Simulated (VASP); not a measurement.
# SiO2 (P-4m2) in VASP: settings compared

Aim: see how the results for SiO2 move with the level of theory and the settings. Levels: PBE, r2SCAN. Tasks: single point.

Everything below comes from runs of VASP 6.6.1. Logs are shortened: lines on timing, memory, paths and dates and some standing lists are left out, and cuts for length are marked.

### 1 The cell of the first run

The structure is tetragonal, space group P-4m2 (No. 115). Conventional cell: a = 6.911 Å, b = 6.911 Å, c = 6.420 Å, α = 90.00°, β = 90.00°, γ = 90.00°. Si (site symmetry m) has 4 O at 1.59 to 1.62 Å within 2.1 Å. Si (site symmetry -4m2) has 4 O at 1.61 Å within 2.1 Å. Within 2.1 Å of O (site symmetry m) lie 2 Si at 1.61 Å. Within 2.2 Å of O (site symmetry 2) lie 2 Si at 1.62 Å. Within 2.1 Å of O (site symmetry 2mm) lie 2 Si at 1.59 Å.

### 2 Single point, PBE

INCAR

```
PREC = Accurate
ENCUT = 520
EDIFF = 1E-7
ISMEAR = -1
SIGMA = 0.02
LREAL = Auto
LASPH = True
NELM = 80
ALGO = Normal
ISIF = 2
LWAVE = False
LCHARG = True
GGA = PE
LELF = True
LVHAR = True
NBANDS = 53
```

KPOINTS

```
Automatic mesh
0
Gamma
  4 4 4
```

POSCAR

```
SiO2
1.0
    6.9108089228      0.0000000000      0.0000000000
    0.0000000000      6.9108089228      0.0000000000
    0.0000000000      0.0000000000      6.4201939223
Si O
5 10
Direct
    0.2694118517      0.0000000000      0.1193228791
    0.0000000000      0.7305881483      0.8806771209
    0.0000000000      0.2694118517      0.8806771209
    0.7305881483      0.0000000000      0.1193228791
    0.0000000000      0.0000000000      0.5000000000
    0.1917469097      0.0000000000      0.3564495933
    0.0000000000      0.8082530903      0.6435504067
    0.0000000000      0.1917469097      0.6435504067
    0.8082530903      0.0000000000      0.3564495933
    0.1912551029      0.1912551029      0.0000000000
    0.1912551029      0.8087448971      0.0000000000
    0.8087448971      0.1912551029      0.0000000000
    0.8087448971      0.8087448971      0.0000000000
    0.5000000000      0.0000000000      0.1205602942
    0.0000000000      0.5000000000      0.8794397058
```

Potentials or basis: VASP PAW PBE potentials, release 64 (Si, O).

Command:

```
cat potpaw_PBE.64/Si/POTCAR potpaw_PBE.64/O/POTCAR > POTCAR
mpirun -np 1 vasp_std > vasp.out
```

OUTCAR:

```text
PREC = Accurate
   ENCUT = 520
   EDIFF = 1E-7
   ISMEAR = -1
   LREAL = Auto
   LASPH = True
   NELM = 80
   ISIF = 2
   GGA = PE

 ion  position               nearest neighbor table
   1  0.269  0.000  0.119-  14 1.59   6 1.61  11 1.62  10 1.62   2 3.05   3 3.05   5 3.07
   2  0.000  0.731  0.881-  15 1.59   7 1.61  13 1.62  11 1.62   1 3.05   4 3.05   5 3.07
   3  0.000  0.269  0.881-  15 1.59   8 1.61  12 1.62  10 1.62   1 3.05   4 3.05   5 3.07
   4  0.731  0.000  0.119-  14 1.59   9 1.61  13 1.62  12 1.62   2 3.05   3 3.05   5 3.07
   5  0.000  0.000  0.500-   6 1.61   7 1.61   8 1.61   9 1.61   1 3.07   2 3.07   3 3.07   4 3.07

   6  0.192  0.000  0.356-   5 1.61   1 1.61
   7  0.000  0.808  0.644-   5 1.61   2 1.61
   8  0.000  0.192  0.644-   5 1.61   3 1.61
   9  0.808  0.000  0.356-   5 1.61   4 1.61
  10  0.191  0.191  0.000-   1 1.62   3 1.62
  11  0.191  0.809  0.000-   1 1.62   2 1.62
  12  0.809  0.191  0.000-   3 1.62   4 1.62
  13  0.809  0.809  0.000-   2 1.62   4 1.62
  14  0.500  0.000  0.121-   1 1.59   4 1.59
  15  0.000  0.500  0.879-   2 1.59   3 1.59

  LATTYP: Found a simple tetragonal cell.
 ALAT       =     6.9108089228
 C/A-ratio  =     0.9290075871

  Lattice vectors:

 A1 = (   6.9108089228,   0.0000000000,   0.0000000000)
 A2 = (   0.0000000000,   6.9108089228,   0.0000000000)
 A3 = (   0.0000000000,   0.0000000000,   6.4201939223)

Analysis of symmetry for initial positions (statically):
=====================================================================
 Subroutine PRICEL returns:
 Original cell was already a primitive cell.

 Routine SETGRP: Setting up the symmetry group for a
 simple tetragonal supercell.

 Subroutine GETGRP returns: Found  8 space group operations
 (whereof  8 operations were pure point group operations)
 out of a pool of 16 trial point group operations.

The static configuration has the point symmetry D_2d.

Analysis of symmetry for dynamics (positions and initial velocities):
=====================================================================
 Subroutine PRICEL returns:
 Original cell was already a primitive cell.

 Routine SETGRP: Setting up the symmetry group for a
 simple tetragonal supercell.

 Subroutine GETGRP returns: Found  8 space group operations
 (whereof  8 operations were pure point group operations)
 out of a pool of 16 trial point group operations.

The dynamic configuration has the point symmetry D_2d.

 Subroutine INISYM returns: Found  8 space group operations
 (whereof  8 operations are pure point group operations),
 and found     1 'primitive' translations

----------------------------------------------------------------------------------------

                                     Primitive cell

  volume of cell :     306.6238

  direct lattice vectors                    reciprocal lattice vectors
     6.910808923  0.000000000  0.000000000     0.144700861  0.000000000  0.000000000
     0.000000000  6.910808923  0.000000000     0.000000000  0.144700861  0.000000000
     0.000000000  0.000000000  6.420193922     0.000000000  0.000000000  0.155758535

  length of vectors
     6.910808923  6.910808923  6.420193922     0.144700861  0.144700861  0.155758535

  position of ions in fractional coordinates (direct lattice)
     0.269411852  0.000000000  0.119322879
     0.000000000  0.730588148  0.880677121
     0.000000000  0.269411852  0.880677121
     0.730588148  0.000000000  0.119322879
     0.000000000  0.000000000  0.500000000
     0.191746910  0.000000000  0.356449593
     0.000000000  0.808253090  0.643550407
     0.000000000  0.191746910  0.643550407
     0.808253090  0.000000000  0.356449593
     0.191255103  0.191255103  0.000000000
     0.191255103  0.808744897  0.000000000
     0.808744897  0.191255103  0.000000000
     0.808744897  0.808744897  0.000000000
     0.500000000  0.000000000  0.120560294
     0.000000000  0.500000000  0.879439706

  ion indices of the primitive-cell ions
   primitive index   ion index
                 1           1
                 2           2
                 3           3
                 4           4
                 5           5
                 6           6
                 7           7
                 8           8
                 9           9
                10          10
                11          11
                12          12
                13          13
                14          14
                15          15

----------------------------------------------------------------------------------------

 KPOINTS: Automatic mesh

Automatic generation of k-mesh.
 Grid dimensions read from file:
 generate k-points for:    4    4    4

 Generating k-lattice:

  Cartesian coordinates                     Fractional coordinates (reciprocal lattice)
     0.036175215  0.000000000  0.000000000     0.250000000  0.000000000  0.000000000
     0.000000000  0.036175215  0.000000000     0.000000000  0.250000000  0.000000000
[... 43 lines left out ...]
   LREAL  =      T    real-space projection
   EDIFFG = 0.1E-05   stopping-criterion for IOM
   NSW    =      0    number of steps for IOM
   IBRION =     -1    ionic relax: 0-MD 1-quasi-New 2-CG
   NFREE  =      0    steps in history (QN), initial steepest desc. (CG)
   ISIF   =      2    stress and relaxation
   ISYM   =      2    0-nonsym 1-usesym 2-fastsym
   POTIM  = 0.5000    time-step for ionic-motion
   TEBEG  =    0.0;   TEEND  =   0.0 temperature during run
   PSTRESS=    0.0 pullay stress
   NELECT =      80.0000    total number of electrons
   NUPDOWN=      -1.0000    fix difference up-down
   EMIN   =  10.00;   EMAX   =-10.00  energy-range for DOS
   EFERMI =   0.00;   METHOD = LEGACY
   ISMEAR =    -1;   SIGMA  =   0.02  broadening in eV -4-tet -1-fermi 0-gaus
   EFERMI_NEDOS =   21; number of points for ismear=-14 and -15
   IALGO  =     38    algorithm
   IMIX   =      4    mixing-type and parameters
     AMIX     =   0.40;   BMIX     =  1.00
     AMIX_MAG =   1.60;   BMIX_MAG =  1.00
  volume/ion in A,a.u.               =      20.44       137.95
  Fermi-wavevector in a.u.,A,eV,Ry     =   1.046091  1.976826 14.888946  1.094307
  Thomas-Fermi vector in A             =   2.180915
   LORBIT       =      0    0 simple, 1 ext, 2 COOP (PROOUT), +10 PAW based schemes
   GGA     = PE    functional components
   LHFCALC =     F    Hartree Fock is set to
   AEXX    =    0.0000 exact exchange contribution
   IVDW    =     0    specifies the selected vdW correction
   LEPSILON=     F    determine dielectric tensor
   LRPA    =     F    only Hartree local field effects (RPA)
 non-spin polarized calculation
  energy-cutoff  :      520.00
  volume of cell :      306.62
 maximum number of plane-waves:      8292
 NGX is ok and might be reduce to    54

 number of electron      80.0000001 magnetization

 Free energy of the ion-electron system (eV)
  ---------------------------------------------------
  ext. energy  EPLUGINS =         0.00000000
  ---------------------------------------------------
  free energy    TOTEN  =      -118.27502398 eV

  energy without entropy =     -118.27502398  energy(sigma->0) =     -118.27502398

 E-fermi :  -1.7327     XC(G=0):  -6.5031

 val. band max:       -2.1644146837   @ k =   0.5000   0.5000   0.0000
 cond. band min:       3.4548600088   @ k =   0.0000   0.0000   0.0000
 fundamental gap:      5.6192746926
 Fermi energy:        -1.7326568708

 k-point     1 :       0.0000    0.0000    0.0000
  band No.  band energies     occupation
      1     -21.7413      2.00000
      2     -20.6474      2.00000
      3     -20.5324      2.00000
      4     -20.5035      2.00000
      5     -20.5035      2.00000
      6     -19.7995      2.00000
[... 44 lines left out ...]
     51       7.8031      0.00000
     52       7.8513      0.00000
[... 933 lines left out ...]
     51       7.4001      0.00000
     52       7.7131      0.00000
 [bands above 52 left out]

------------------------ aborting loop because EDIFF is reached ----------------------------------------

  FORCE on cell =-STRESS in cart. coord.  units (eV):
  Direction    XX          YY          ZZ          XY          YZ          ZX
  --------------------------------------------------------------------------------------
  -------------------------------------------------------------------------------------
  Total        5.9670435      5.9670435      6.0788206      0.0000000      0.0000000      0.0000000
  in kB       31.1791214     31.1791214     31.7631813      0.0000000      0.0000000      0.0000000
  external PRESSURE =      31.3738080 kB  Pullay stress =       0.0000000 kB

 VOLUME and BASIS-vectors are now :
 -----------------------------------------------------------------------------
  energy-cutoff  :      520.00
  volume of cell :      306.62
      direct lattice vectors                 reciprocal lattice vectors
     6.910808923  0.000000000  0.000000000     0.144700861  0.000000000  0.000000000
     0.000000000  6.910808923  0.000000000     0.000000000  0.144700861  0.000000000
     0.000000000  0.000000000  6.420193922     0.000000000  0.000000000  0.155758535

 POSITION                                       TOTAL-FORCE (eV/Angst)
 -----------------------------------------------------------------------------------
      1.86185      0.00000      0.76608         0.025274     -0.000000      0.000988
      0.00000      5.04896      5.65412         0.000000     -0.025274     -0.000988
      0.00000      1.86185      5.65412         0.000000      0.025274     -0.000988
      5.04896      0.00000      0.76608        -0.025274     -0.000000      0.000988
      0.00000      0.00000      3.21010         0.000000     -0.000000      0.000000
      1.32513      0.00000      2.28848         0.271285     -0.000000      0.203656
      0.00000      5.58568      4.13172         0.000000     -0.271285     -0.203656
      0.00000      1.32513      4.13172        -0.000000      0.271285     -0.203656
      5.58568      0.00000      2.28848        -0.271285     -0.000000      0.203656
      1.32173      1.32173      0.00000         0.273387      0.273387      0.000000
      1.32173      5.58908      0.00000         0.273387     -0.273387     -0.000000
      5.58908      1.32173      0.00000        -0.273387      0.273387     -0.000000
      5.58908      5.58908      0.00000        -0.273387     -0.273387      0.000000
      3.45540      0.00000      0.77402        -0.000000     -0.000000      0.001930
      0.00000      3.45540      5.64617         0.000000     -0.000000     -0.001930
 -----------------------------------------------------------------------------------
    total drift:                                0.000000     -0.000000      0.000000

  FREE ENERGIE OF THE ION-ELECTRON SYSTEM (eV)
  ---------------------------------------------------
  free  energy   TOTEN  =      -118.2750239841 eV

  energy  without entropy=     -118.2750239840  energy(sigma->0) =     -118.27502398
```

Wall time 13 min (1 thread of Intel Xeon 8259CL, shared host); peak memory 0.45 GiB.

What came out:

```
Free energy            : -118.2750 eV
Pressure               : 3.1 GPa
Largest force          : 0.387 eV/Å
Band gap on the k mesh : 5.62 eV (least direct gap 5.67 eV)
```

Forces on the atoms (eV/Å):
```
Si   0.025  0.000  0.001
Si   0.000 -0.025 -0.001
Si   0.000  0.025 -0.001
Si  -0.025  0.000  0.001
Si   0.000  0.000  0.000
O    0.271  0.000  0.204
O    0.000 -0.271 -0.204
O    0.000  0.271 -0.204
O   -0.271  0.000  0.204
O    0.273  0.273  0.000
O    0.273 -0.273  0.000
O   -0.273  0.273  0.000
O   -0.273 -0.273  0.000
O    0.000  0.000  0.002
O    0.000  0.000 -0.002
```

Caveat: the cell stands under pressure.

### 3 Single point, r2SCAN

POSCAR is that of step 2.

INCAR.step1

```
SYSTEM = SiO2
PREC     = Accurate       ! precision mode
ENCUT    = 520            ! plane-wave cutoff, eV
ISMEAR   = -1             ! smearing method
SIGMA    = 0.02           ! smearing width, eV
LREAL    = Auto         
LASPH    = .TRUE.         ! aspherical terms in the spheres
NELM     = 100            ! most SCF steps
NBANDS   = 53             ! bands
GGA      = PE             ! functional
ALGO     = Normal         ! electronic algorithm
EDIFF    = 1E-4           ! SCF threshold, eV
LWAVE    = .TRUE.         ! write WAVECAR
LCHARG   = .FALSE.        ! write CHGCAR
```

INCAR.step2

```
SYSTEM = SiO2
PREC     = Accurate       ! precision mode
ENCUT    = 520            ! plane-wave cutoff, eV
EDIFF    = 1E-6           ! SCF threshold, eV
ISMEAR   = -1             ! smearing method
SIGMA    = 0.02           ! smearing width, eV
LREAL    = Auto         
LASPH    = .TRUE.         ! aspherical terms in the spheres
NELM     = 100            ! most SCF steps
ALGO     = Normal         ! electronic algorithm
ISIF     = 2              ! what is computed and relaxed
LWAVE    = .FALSE.        ! write WAVECAR
LCHARG   = .FALSE.        ! write CHGCAR
METAGGA  = R2SCAN         ! meta-GGA
LMIXTAU  = .TRUE.       
NBANDS   = 53             ! bands
ISTART   = 1
```

KPOINTS

```
Automatic mesh
0
G
  4 4 4
  0 0 0
```

Potentials or basis: VASP PAW PBE potentials, release 64 (Si, O).

Command:

```
cat potpaw_PBE.64/Si/POTCAR potpaw_PBE.64/O/POTCAR > POTCAR
cp INCAR.step1 INCAR
mpirun -np 1 vasp_std > vasp.out
cp INCAR.step2 INCAR
mpirun -np 1 vasp_std > vasp.out
```

Wall time 49 min (1 thread of Intel Xeon 8259CL, shared host); peak memory 0.49 GiB.

It converged, with:

```
Free energy            : -148.5223 eV
Pressure               : 0.1 GPa
Largest force          : 0.096 eV/Å
Band gap on the k mesh : 6.41 eV (least direct gap 6.46 eV)
```

Forces in eV/Å, atoms in the order of the input:
```
Si   0.093  0.000  0.021
Si   0.000 -0.093 -0.021
Si   0.000  0.093 -0.021
Si  -0.093  0.000  0.021
Si   0.000  0.000  0.000
O   -0.005  0.000 -0.005
O    0.000  0.005  0.005
O    0.000 -0.005  0.005
O    0.005  0.000 -0.005
O   -0.004 -0.004  0.000
O   -0.004  0.004  0.000
O    0.004 -0.004  0.000
O    0.004  0.004  0.000
O    0.000  0.000 -0.010
O    0.000  0.000  0.010
```

Levels at points of the mesh, in eV from the valence-band top:
| k point | band 36 | band 37 | band 38 | band 39 | band 40 | band 41 | band 42 | band 43 | band 44 | band 45 |
| --- | --- | --- | --- | --- | --- | --- | --- | --- | --- | --- |
| (0.00, 0.00, 0.00) | -1.09 | -0.94 | -0.75 | -0.75 | -0.05 | 6.41 | 9.46 | 9.48 | 9.68 | 9.87 |
| (0.50, 0.00, 0.00) | -1.10 | -0.85 | -0.59 | -0.38 | -0.02 | 7.23 | 7.84 | 9.63 | 9.87 | 9.98 |
| (0.50, 0.50, 0.00) | -1.32 | -0.40 | -0.39 | -0.39 | 0.00 | 8.08 | 8.50 | 8.50 | 8.60 | 9.81 |
| (0.00, 0.00, 0.50) | -1.03 | -0.92 | -0.63 | -0.46 | -0.46 | 7.52 | 7.88 | 9.34 | 9.78 | 10.09 |
| (0.50, 0.00, 0.50) | -1.07 | -0.68 | -0.46 | -0.44 | -0.21 | 8.28 | 8.59 | 8.64 | 8.74 | 9.47 |
| (0.50, 0.50, 0.50) | -1.08 | -0.55 | -0.31 | -0.21 | -0.21 | 9.00 | 9.07 | 9.07 | 9.10 | 9.25 |

Caveat: the PAW data sets were made with another functional, which shifts forces and pressure a little.

### 4 Single point, r2SCAN

POSCAR is that of step 3.

INCAR.step1

```
  ALGO = Normal
  EDIFF = 1E-4
  ENCUT = 520
  GGA = PE
  ISMEAR = 0
  LASPH = T
  LCHARG = F
  LREAL = Auto
  LWAVE = T
  NBANDS = 53
  NELM = 100
  PREC = Accurate
  SIGMA = 0.01
```

INCAR.step2

```
  ALGO = Normal
  EDIFF = 1E-6
  ENCUT = 520
  ISIF = 2
  ISMEAR = 0
  ISTART = 1
  LASPH = T
  LCHARG = T
  LELF = T
  LMIXTAU = T
  LREAL = Auto
  LVHAR = T
  LWAVE = F
  METAGGA = R2SCAN
  NBANDS = 53
  NELM = 100
  PREC = Accurate
  SIGMA = 0.01
```

KPOINTS

```
k-points
0
Gamma
  4 4 4
```

Command:

```
cat potpaw_PBE.64/Si/POTCAR potpaw_PBE.64/O/POTCAR > POTCAR
cp INCAR.step1 INCAR
mpirun -np 1 vasp_std > vasp.out
cp INCAR.step2 INCAR
mpirun -np 1 vasp_std > vasp.out
```

It took 49 min on 1 thread of Intel Xeon 8259CL, shared host; peak memory 0.49 GiB.

It converged, with:

```
Free energy            : -148.5223 eV
Pressure               : 0.1 GPa
Largest force          : 0.096 eV/Å
Band gap on the k mesh : 6.41 eV (least direct gap 6.46 eV)
```

Forces in eV/Å, atoms in the order of the input:
```
Si   0.093  0.000  0.021
Si   0.000 -0.093 -0.021
Si   0.000  0.093 -0.021
Si  -0.093  0.000  0.021
Si   0.000  0.000  0.000
O   -0.005  0.000 -0.005
O    0.000  0.005  0.005
O    0.000 -0.005  0.005
O    0.005  0.000 -0.005
O   -0.004 -0.004  0.000
O   -0.004  0.004  0.000
O    0.004 -0.004  0.000
O    0.004  0.004  0.000
O    0.000  0.000 -0.010
O    0.000  0.000  0.010
```

Levels at points of the mesh, in eV from the valence-band top:
| k point | band 38 | band 39 | band 40 | band 41 | band 42 | band 43 |
| --- | --- | --- | --- | --- | --- | --- |
| (0.00, 0.00, 0.00) | -0.75 | -0.75 | -0.05 | 6.41 | 9.46 | 9.48 |
| (0.50, 0.00, 0.00) | -0.59 | -0.38 | -0.02 | 7.23 | 7.84 | 9.63 |
| (0.50, 0.50, 0.00) | -0.39 | -0.39 | 0.00 | 8.08 | 8.50 | 8.50 |
| (0.00, 0.00, 0.50) | -0.63 | -0.46 | -0.46 | 7.52 | 7.88 | 9.34 |
| (0.50, 0.00, 0.50) | -0.46 | -0.44 | -0.21 | 8.28 | 8.59 | 8.64 |
| (0.50, 0.50, 0.50) | -0.31 | -0.21 | -0.21 | 9.00 | 9.07 | 9.07 |

Caveat: the PAW data sets were made with another functional, which shifts forces and pressure a little. A k mesh can miss the band edges.

### 5 Summary

| level | smearing | gap on the mesh (eV) | pressure (GPa) | largest force (eV/Å) |
| --- | --- | --- | --- | --- |
| PBE | fermi-dirac 0.02 eV | 5.62 | 3.1 | 0.39 |
| r2SCAN | fermi-dirac 0.02 eV | 6.41 | 0.1 | 0.10 |
| r2SCAN | gaussian 0.01 eV | 6.41 | 0.1 | 0.10 |

Alike in all rows: task single point; potentials or basis VASP PAW PBE potentials, release 64 (Si, O); no spin polarisation; cell a = 6.911, b = 6.911, c = 6.420 Å, 15 atoms; k mesh 4 × 4 × 4; cutoff (eV) 520.

On the cell as given the gap runs from 5.62 eV (PBE) to 6.41 eV (r2SCAN). The pressure there spans 0.1 GPa (r2SCAN) to 3.1 GPa (PBE); a positive pressure means that this level wants a larger cell, a negative one a smaller.

Caveats: the PAW data sets were made with another functional, which shifts forces and pressure a little (at least some runs); the cell stands under pressure (at least some runs).

Absolute energies hang on the potentials; compare differences alone.
